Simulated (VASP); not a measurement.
## Tl: single point with PBEsol

The system is Tl.

```
CELL_PARAMETERS angstrom
0.00000 3.21955 3.21955
3.21955 0.00000 3.21955
3.21955 3.21955 0.00000
ATOMIC_POSITIONS crystal
Tl 0.00000 0.00000 0.00000
```

This isn't the form of Tl at room conditions, which is hcp.

- Program: VASP 6.6.1
- Task: single point
- Functional: PBEsol
- Potentials or basis: VASP PAW PBE potentials, release 64 (Tl_d)
- Cutoff: 500 eV
- k mesh: 6 × 6 × 6
- Occupations: fermi-dirac, width 0.1 eV
- Spin: no spin polarisation

- Pressure: -3.2 GPa
- Band gap on the k mesh: zero (an odd number of electrons rules out a gap without spin polarisation)

Levels at points of the mesh, in eV from the Fermi level:
```tsv
k point	band 4	band 5	band 6	band 7	band 8	band 9
(0.00, 0.00, 0.00)	-11.72	-11.72	-6.92	4.28	4.28	4.28
(0.50, 0.00, 0.00)	-11.70	-11.70	-5.82	-0.91	3.58	3.58
(0.50, 0.50, 0.00)	-11.69	-11.69	-5.45	-0.44	2.15	2.15
```

It took 13 s on 1 thread of Intel(R) Xeon(R) Platinum 8488C (Sapphire Rapids) (shared host), peak memory 0.2 GiB.

Caveat: the cell stands under tension; the PAW data sets were made with another functional, which shifts forces and pressure a little; spin-orbit coupling is left out, which moves the levels of the heavy elements.
